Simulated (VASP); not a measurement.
# BiTe (R-3m) in VASP: settings compared

The runs below take BiTe through single point, with BLYP, PBE.

Everything below comes from runs of VASP 6.6.1. Logs are shortened: lines on timing, memory, paths and dates and some standing lists are left out, and cuts for length are marked.

### 1 The cell of the first run

The structure is trigonal, space group R-3m (No. 166). The conventional cell has a = 4.845 Å, b = 4.845 Å, c = 9.952 Å, α = 90.00°, β = 90.00°, γ = 120.00°. Bi (site symmetry -3m) has 6 Te at 3.25 Å and 6 Bi at 4.34 Å within 4.4 Å. Within 4.4 Å of Te (site symmetry -3m) lie 6 Bi at 3.25 Å and 6 Te at 4.34 Å.

### 2 Single point, BLYP

INCAR

```
AGGAC    = 1.0          
AGGAX    = 1.0          
ALDAC    = 0.0          
ALDAX    = 1.0          
ALGO     = Normal         # electronic algorithm
EDIFF    = 1E-6           # SCF threshold, eV
ENCUT    = 500            # plane-wave cutoff, eV
GGA      = B5             # functional
GGA_COMPAT= F            
ISIF     = 2              # what is computed and relaxed
ISMEAR   = 0              # smearing method
LASPH    = T              # aspherical terms in the spheres
LCHARG   = T              # write CHGCAR
LELF     = T              # ELF
LREAL    = F              # projectors in reciprocal space
LVHAR    = T            
LWAVE    = F              # write WAVECAR
NBANDS   = 18             # bands
NELM     = 120            # most SCF steps
PREC     = Accurate       # precision mode
SIGMA    = 0.1            # smearing width, eV
```

KPOINTS

```
k-points
0
Gamma
  6 6 6
```

POSCAR

```
BiTe
1.0
    2.4227077728      1.3987509848      3.3172919545
   -2.4227077728      1.3987509848      3.3172919545
    0.0000000000     -2.7975019696      3.3172919545
Bi Te
1 1
Direct
    0.5000000000      0.5000000000      0.5000000000
    0.0000000000      0.0000000000      0.0000000000
```

Potentials or basis: VASP PAW PBE potentials, release 64 (Bi_d, Te).

Started as:

```
$ cat potpaw_PBE.64/Bi_d/POTCAR potpaw_PBE.64/Te/POTCAR > POTCAR
$ mpirun -np 1 vasp_std > vasp.out
```

OUTCAR:

```text
EDIFF = 1E-6
   ENCUT = 500
   GGA = B5
   ISIF = 2
   ISMEAR = 0
   LASPH = T
   LREAL = F
   NELM = 120
   PREC = Accurate

 ion  position               nearest neighbor table
   1  0.500  0.500  0.500-   2 3.25   2 3.25   2 3.25   2 3.25   2 3.25   2 3.25
   2  0.000  0.000  0.000-   1 3.25   1 3.25   1 3.25   1 3.25   1 3.25   1 3.25

  LATTYP: Found a trigonal (rhomboedric) cell.
 ALAT       =     4.3394058558
 COS(alpha) =     0.3765932224

  Lattice vectors:

 A1 = (   2.4227077728,   1.3987509848,   3.3172919545)
 A2 = (  -2.4227077728,   1.3987509848,   3.3172919545)
 A3 = (   0.0000000000,  -2.7975019696,   3.3172919545)

Analysis of symmetry for initial positions (statically):
=====================================================================
 Subroutine PRICEL returns:
 Original cell was already a primitive cell.

 Routine SETGRP: Setting up the symmetry group for a
 trigonal (rhombohedral) supercell.

 Subroutine GETGRP returns: Found 12 space group operations
 (whereof 12 operations were pure point group operations)
 out of a pool of 12 trial point group operations.

The static configuration has the point symmetry D_3d.

Analysis of symmetry for dynamics (positions and initial velocities):
=====================================================================
 Subroutine PRICEL returns:
 Original cell was already a primitive cell.

 Routine SETGRP: Setting up the symmetry group for a
 trigonal (rhombohedral) supercell.

 Subroutine GETGRP returns: Found 12 space group operations
 (whereof 12 operations were pure point group operations)
 out of a pool of 12 trial point group operations.

The dynamic configuration has the point symmetry D_3d.

 Subroutine INISYM returns: Found 12 space group operations
 (whereof 12 operations are pure point group operations),
 and found     1 'primitive' translations

----------------------------------------------------------------------------------------

                                     Primitive cell

  volume of cell :      67.4491

  direct lattice vectors                    reciprocal lattice vectors
     2.422707773  1.398750985  3.317291954     0.206380648  0.119153923  0.100483568
    -2.422707773  1.398750985  3.317291954    -0.206380648  0.119153923  0.100483568
     0.000000000 -2.797501970  3.317291954     0.000000000 -0.238307845  0.100483568

  length of vectors
     4.339405856  4.339405856  4.339405856     0.258626326  0.258626326  0.258626326

  position of ions in fractional coordinates (direct lattice)
     0.500000000  0.500000000  0.500000000
     0.000000000  0.000000000  0.000000000

  ion indices of the primitive-cell ions
   primitive index   ion index
                 1           1
                 2           2

----------------------------------------------------------------------------------------

 KPOINTS: k-points

Automatic generation of k-mesh.
 Grid dimensions read from file:
 generate k-points for:    6    6    6

 Generating k-lattice:

  Cartesian coordinates                     Fractional coordinates (reciprocal lattice)
     0.034396775  0.019858987  0.016747261     0.166666667 -0.000000000  0.000000000
    -0.034396775  0.019858987  0.016747261    -0.000000000  0.166666667  0.000000000
     0.000000000 -0.039717974  0.016747261     0.000000000  0.000000000  0.166666667

  Length of vectors
     0.043104388  0.043104388  0.043104388

  Shift w.r.t. Gamma in fractional coordinates (k-lattice)
     0.000000000  0.000000000  0.000000000

 Subroutine IBZKPT returns following result:
 ===========================================

 Found     32 irreducible k-points:

 Following reciprocal coordinates:
            Coordinates               Weight
  0.000000  0.000000  0.000000      1.000000
  0.166667 -0.000000  0.000000      6.000000
  0.333333 -0.000000  0.000000      6.000000
  0.500000 -0.000000  0.000000      3.000000
  0.166667  0.166667  0.000000      6.000000
  0.333333  0.166667  0.000000     12.000000
[... 16 lines left out ...]
  0.500000  0.500000  0.166667      6.000000
 -0.333333  0.500000  0.166667     12.000000
 [... further k-points ...]
   k-points           NKPTS =     32   k-points in BZ     NKDIM =     32   number of bands    NBANDS=     18
   number of dos      NEDOS =    301   number of ions     NIONS =      2
   total plane-waves  NPLWV =  32768
   dimension x,y,z NGX =    32 NGY =   32 NGZ =   32
   dimension x,y,z NGXF=    64 NGYF=   64 NGZF=   64
   ions per type =               1   1
   NGX,Y,Z   is equivalent  to a cutoff of  12.26, 12.26, 12.26 a.u.
   NGXF,Y,Z  is equivalent  to a cutoff of  24.52, 24.52, 24.52 a.u.
 SYSTEM =  unknown system
   PREC   = accura    normal or accurate (medium, high low for compatibility)
   ISTART =      0    job   : 0-new  1-cont  2-samecut
   ICHARG =      2    charge: 1-file 2-atom 10-const
   ISPIN  =      1    spin polarized calculation?
   LNONCOLLINEAR =      F non collinear calculations
   LSORBIT =      F    spin-orbit coupling
   LASPH  =      T    aspherical Exc in radial PAW
   ENCUT  =  500.0 eV  36.75 Ry    6.06 a.u.   7.91  7.91  7.91*2*pi/ulx,y,z
   NELM   =    120;   NELMIN=  2; NELMDL= -5     # of ELM steps
   EDIFF  = 0.1E-05   stopping-criterion for ELM
   LREAL  =      F    real-space projection
   EDIFFG = 0.1E-04   stopping-criterion for IOM
   NSW    =      0    number of steps for IOM
   IBRION =     -1    ionic relax: 0-MD 1-quasi-New 2-CG
   NFREE  =      0    steps in history (QN), initial steepest desc. (CG)
   ISIF   =      2    stress and relaxation
   ISYM   =      2    0-nonsym 1-usesym 2-fastsym
   POTIM  = 0.5000    time-step for ionic-motion
   TEBEG  =    0.0;   TEEND  =   0.0 temperature during run
   PSTRESS=    0.0 pullay stress
   NELECT =      21.0000    total number of electrons
   NUPDOWN=      -1.0000    fix difference up-down
   EMIN   =  10.00;   EMAX   =-10.00  energy-range for DOS
   EFERMI =   0.00;   METHOD = LEGACY
   ISMEAR =     0;   SIGMA  =   0.10  broadening in eV -4-tet -1-fermi 0-gaus
   EFERMI_NEDOS =   21; number of points for ismear=-14 and -15
   IALGO  =     38    algorithm
   IMIX   =      4    mixing-type and parameters
     AMIX     =   0.40;   BMIX     =  1.00
     AMIX_MAG =   1.60;   BMIX_MAG =  1.00
  volume/ion in A,a.u.               =      33.72       227.58
  Fermi-wavevector in a.u.,A,eV,Ry     =   1.109573  2.096789 16.750837  1.231152
  Thomas-Fermi vector in A             =   2.246114
   LORBIT       =      0    0 simple, 1 ext, 2 COOP (PROOUT), +10 PAW based schemes
   GGA     = B5    functional components
   LHFCALC =     F    Hartree Fock is set to
   AEXX    =    0.0000 exact exchange contribution
   IVDW    =     0    specifies the selected vdW correction
   LEPSILON=     F    determine dielectric tensor
   LRPA    =     F    only Hartree local field effects (RPA)
 non-spin polarized calculation
 Gauss-broadening in eV      SIGMA  =   0.10
  energy-cutoff  :      500.00
  volume of cell :       67.45
 maximum number of plane-waves:      1737
   NGX = 15   NGY = 15   NGZ = 15

 number of electron      20.9999996 magnetization

 Free energy of the ion-electron system (eV)
  ---------------------------------------------------
  ext. energy  EPLUGINS =         0.00000000
  ---------------------------------------------------
  free energy    TOTEN  =        -5.81980813 eV

  energy without entropy =       -5.81320336  energy(sigma->0) =       -5.81650574

 E-fermi :   7.1090     XC(G=0):  -8.8451

 val. band max:        6.9762076212   @ k =   0.5000   0.5000   0.3333
 cond. band min:       7.1156548635   @ k =   0.5000   0.3333   0.1667
 fundamental gap:      0.1394472423
 Fermi energy:         7.1090094480

 k-point     1 :       0.0000    0.0000    0.0000
  band No.  band energies     occupation
      1     -16.0235      2.00000
      2     -16.0235      2.00000
      3     -16.0086      2.00000
      4     -16.0086      2.00000
      5     -15.9895      2.00000
      6      -6.3624      2.00000
[... 10 lines left out ...]
     17      13.9877      0.00000
     18      14.1886      0.00000

 k-point     2 :       0.1667   -0.0000    0.0000
  band No.  band energies     occupation
      1     -16.0237      2.00000
      2     -16.0233      2.00000
      3     -16.0097      2.00000
      4     -16.0065      2.00000
      5     -15.9889      2.00000
      6      -6.1290      2.00000
[... 10 lines left out ...]
     17      14.9491      0.00000
     18      15.2601      0.00000

 k-point     3 :       0.3333   -0.0000    0.0000
  band No.  band energies     occupation
      1     -16.0244      2.00000
      2     -16.0233      2.00000
      3     -16.0113      2.00000
      4     -16.0028      2.00000
      5     -15.9871      2.00000
      6      -5.4459      2.00000
[... 10 lines left out ...]
     17      16.1122      0.00000
     18      17.0315      0.00000

 k-point     4 :       0.5000   -0.0000    0.0000
  band No.  band energies     occupation
      1     -16.0248      2.00000
      2     -16.0237      2.00000
      3     -16.0117      2.00000
      4     -16.0014      2.00000
      5     -15.9856      2.00000
      6      -4.4635      2.00000
[... 375 lines left out ...]
      4     -16.0009      2.00000
      5     -15.9872      2.00000
      6      -4.9623      2.00000
[... 10 lines left out ...]
     17      15.5867      0.00000
     18      16.9009      0.00000

 k-point    23 :       0.5000    0.5000    0.1667
  band No.  band energies     occupation
      1     -16.0333      2.00000
      2     -16.0232      2.00000
      3     -16.0059      2.00000
      4     -15.9921      2.00000
      5     -15.9876      2.00000
      6      -4.5597      2.00000
[... 10 lines left out ...]
     17      17.2839      0.00000
     18      17.5699      0.00000

 k-point    24 :      -0.3333    0.5000    0.1667
  band No.  band energies     occupation
      1     -16.0319      2.00000
      2     -16.0228      2.00000
      3     -16.0063      2.00000
      4     -15.9950      2.00000
      5     -15.9870      2.00000
      6      -4.3043      2.00000
[... 10 lines left out ...]
     17      16.7893      0.00000
     18      18.1745      0.00000

 [... further k-points ...]

------------------------ aborting loop because EDIFF is reached ----------------------------------------

  FORCE on cell =-STRESS in cart. coord.  units (eV):
  Direction    XX          YY          ZZ          XY          YZ          ZX
  --------------------------------------------------------------------------------------
  -------------------------------------------------------------------------------------
  Total        1.5707718      1.5707718      1.6008743     -0.0000000      0.0000000      0.0000000
  in kB       37.3118940     37.3118940     38.0269439     -0.0000000      0.0000000      0.0000000
  external PRESSURE =      37.5502440 kB  Pullay stress =       0.0000000 kB

 VOLUME and BASIS-vectors are now :
 -----------------------------------------------------------------------------
  energy-cutoff  :      500.00
  volume of cell :       67.45
      direct lattice vectors                 reciprocal lattice vectors
     2.422707773  1.398750985  3.317291954     0.206380648  0.119153923  0.100483568
    -2.422707773  1.398750985  3.317291954    -0.206380648  0.119153923  0.100483568
     0.000000000 -2.797501970  3.317291954     0.000000000 -0.238307845  0.100483568

 POSITION                                       TOTAL-FORCE (eV/Angst)
 -----------------------------------------------------------------------------------
      0.00000      0.00000      4.97594         0.000000      0.000000     -0.000000
      0.00000      0.00000      0.00000        -0.000000     -0.000000      0.000000
 -----------------------------------------------------------------------------------
    total drift:                               -0.000000      0.000000     -0.000000

  FREE ENERGIE OF THE ION-ELECTRON SYSTEM (eV)
  ---------------------------------------------------
  free  energy   TOTEN  =        -5.8198081250 eV

  energy  without entropy=       -5.8132033573  energy(sigma->0) =       -5.81650574
```

Wall time 37 s (1 thread of Intel Xeon 8481C, shared host); peak memory 0.19 GiB.

Results:

```
Free energy            : -5.8198 eV
Pressure               : 3.8 GPa
Band gap on the k mesh : zero (an odd number of electrons rules out a gap without spin polarisation)
```

Levels at points of the mesh, in eV from the Fermi level:
```csv
k point,band 6,band 7,band 8,band 9,band 10,band 11,band 12,band 13,band 14,band 15
"(0.00, 0.00, 0.00)",-13.47,-8.34,-2.90,-2.90,-1.62,1.81,2.48,2.48,4.35,4.35
"(0.50, 0.00, 0.00)",-11.57,-11.38,-1.82,-1.77,-1.01,-0.87,-0.58,0.31,6.94,7.13
"(0.50, 0.50, 0.00)",-11.71,-10.02,-5.49,-4.42,-3.26,2.77,3.01,3.54,4.49,8.35
"(0.50, 0.50, 0.50)",-11.24,-10.99,-2.30,-2.30,-2.14,-1.45,-1.21,-1.21,8.30,8.74
```

Caveat: the cell stands under pressure; the PAW data sets were made with another functional, which shifts forces and pressure a little; spin-orbit coupling is left out, which moves the levels of the heavy elements; an odd number of electrons without spin polarisation forces a metal; a magnetic or distorted state may lie lower.

### 3 Single point, BLYP

This run uses another cell than the first one, of 43.17 Å³/atom.

INCAR

```
SYSTEM = BiTe
PREC = Accurate ; ENCUT = 500
EDIFF = 1E-6 ; ISMEAR = 0
SIGMA = 0.1 ; LREAL = .False.
LASPH = .True. ; NELM = 120
ALGO = Normal ; ISIF = 2
LWAVE = .False. ; LCHARG = .False.
GGA = B5 ; ALDAX = 1.0
AGGAX = 1.0 ; AGGAC = 1.0
ALDAC = 0.0 ; NBANDS = 18
GGA_COMPAT = .False.
```

KPOINTS

```
regular mesh
0
Gamma
  6 6 6
  0 0 0
```

POSCAR

```
BiTe
1.0
    2.6304962633      1.5187177257      3.6018062883
   -2.6304962633      1.5187177257      3.6018062883
    0.0000000000     -3.0374354515      3.6018062883
Bi Te
1 1
Direct
    0.5000000000      0.5000000000      0.5000000000
    0.0000000000      0.0000000000      0.0000000000
```

Potentials or basis: VASP PAW PBE potentials, release 64 (Bi_d, Te).

Started as:

```
$ cat potpaw_PBE.64/Bi_d/POTCAR potpaw_PBE.64/Te/POTCAR > POTCAR
$ mpirun -np 1 vasp_std > vasp.out
```

It took 33 s on 1 thread of Intel Xeon 8481C, shared host; peak memory 0.23 GiB.

Results (log left out):

- Free energy: -5.6778 eV
- Pressure: -4.3 GPa
- Band gap on the k mesh: zero (an odd number of electrons rules out a gap without spin polarisation)

Stress tensor (GPa, compression positive):
```
-5.01  0.00  0.00
 0.00 -5.01  0.00
 0.00  0.00 -2.82
```

Levels at points of the mesh, in eV from the Fermi level:
```csv
k point,band 6,band 7,band 8,band 9,band 10,band 11,band 12,band 13,band 14,band 15
"(0.00, 0.00, 0.00)",-12.06,-8.99,-2.19,-2.19,-1.24,1.30,1.85,1.85,4.79,4.79
"(0.50, 0.00, 0.00)",-10.76,-10.70,-1.50,-1.37,-0.95,-0.73,-0.30,0.18,6.86,6.90
"(0.50, 0.50, 0.00)",-10.97,-9.96,-4.02,-3.27,-2.42,2.11,2.53,3.07,3.50,7.53
"(0.50, 0.50, 0.50)",-10.56,-10.53,-1.75,-1.69,-1.69,-1.09,-0.75,-0.75,7.58,7.95
```

Caveat: the cell stands under tension; the PAW data sets were made with another functional, which shifts forces and pressure a little; spin-orbit coupling is left out, which moves the levels of the heavy elements; an odd number of electrons without spin polarisation forces a metal; a magnetic or distorted state may lie lower.

### 4 Single point, PBE

This run uses another cell than the first one, of 39.46 Å³/atom.

INCAR

```
SYSTEM = BiTe
ALGO = Normal ; EDIFF = 1E-6
ENCUT = 500 ; GGA = PE
GGA_COMPAT = .FALSE. ; ISIF = 2
ISMEAR = 0 ; LASPH = .TRUE.
LCHARG = .FALSE. ; LREAL = .FALSE.
LWAVE = .FALSE. ; NBANDS = 18
NELM = 120 ; PREC = Accurate
SIGMA = 0.1
```

KPOINTS

```
k-points
0
G
  6 6 6
  0 0 0
```

POSCAR

```
BiTe
1.0
    2.5528756048      1.4739034176      3.4955242228
   -2.5528756048      1.4739034176      3.4955242228
    0.0000000000     -2.9478068353      3.4955242228
Bi Te
1 1
Direct
    0.5000000000      0.5000000000      0.5000000000
    0.0000000000      0.0000000000      0.0000000000
```

Started as:

```
$ cat potpaw_PBE.64/Bi_d/POTCAR potpaw_PBE.64/Te/POTCAR > POTCAR
$ mpirun -np 1 vasp_std > vasp.out
```

Wall time 38 s (1 thread of AMD EPYC (Zen 3), shared host); peak memory 0.19 GiB.

Results (log left out):

```
Free energy            : -6.9647 eV
Pressure               : -5.3 GPa
Band gap on the k mesh : zero (an odd number of electrons rules out a gap without spin polarisation)
```

Stress tensor (GPa, compression positive):
```
-5.83  0.00  0.00
 0.00 -5.83  0.00
 0.00  0.00 -4.27
```

Levels at points of the mesh, in eV from the Fermi level:
```
           k point  band 8  band 9  band 10  band 11  band 12  band 13
(0.00, 0.00, 0.00)   -2.43   -2.43    -1.34     1.56     2.14     2.14
(0.50, 0.00, 0.00)   -1.63   -1.54    -1.00    -0.82    -0.37     0.26
(0.50, 0.50, 0.00)   -4.59   -3.69    -2.71     2.50     2.94     2.95
(0.50, 0.50, 0.50)   -1.96   -1.92    -1.92    -1.28    -0.91    -0.91
```

Caveat: the cell stands under tension; spin-orbit coupling is left out, which moves the levels of the heavy elements; an odd number of electrons without spin polarisation forces a metal; a magnetic or distorted state may lie lower.

### 5 Overview

| level | cell | gap on the mesh (eV) | pressure (GPa) |
| --- | --- | --- | --- |
| BLYP | a = 4.339 Å, angles 67.9°, 2 atoms | none | 3.8 |
| BLYP | a = 4.712 Å, angles 67.9°, 2 atoms | none | -4.3 |
| PBE | a = 4.573 Å, angles 67.9°, 2 atoms | none | -5.3 |

Alike in all rows: task single point; potentials or basis VASP PAW PBE potentials, release 64 (Bi_d, Te); no spin polarisation; k mesh 6 × 6 × 6; cutoff (eV) 500; smearing gaussian 0.1 eV.

Caveats: spin-orbit coupling is left out, which moves the levels of the heavy elements; an odd number of electrons without spin polarisation forces a metal; a magnetic or distorted state may lie lower; the PAW data sets were made with another functional, which shifts forces and pressure a little (at least some runs); the cell stands under tension (at least some runs); the cell stands under pressure (at least some runs).

Total energies depend on the potentials used, so only differences within one code and one set of settings carry meaning.

The gap in the log of VASP goes by the Fermi energy; the results here count the filled bands.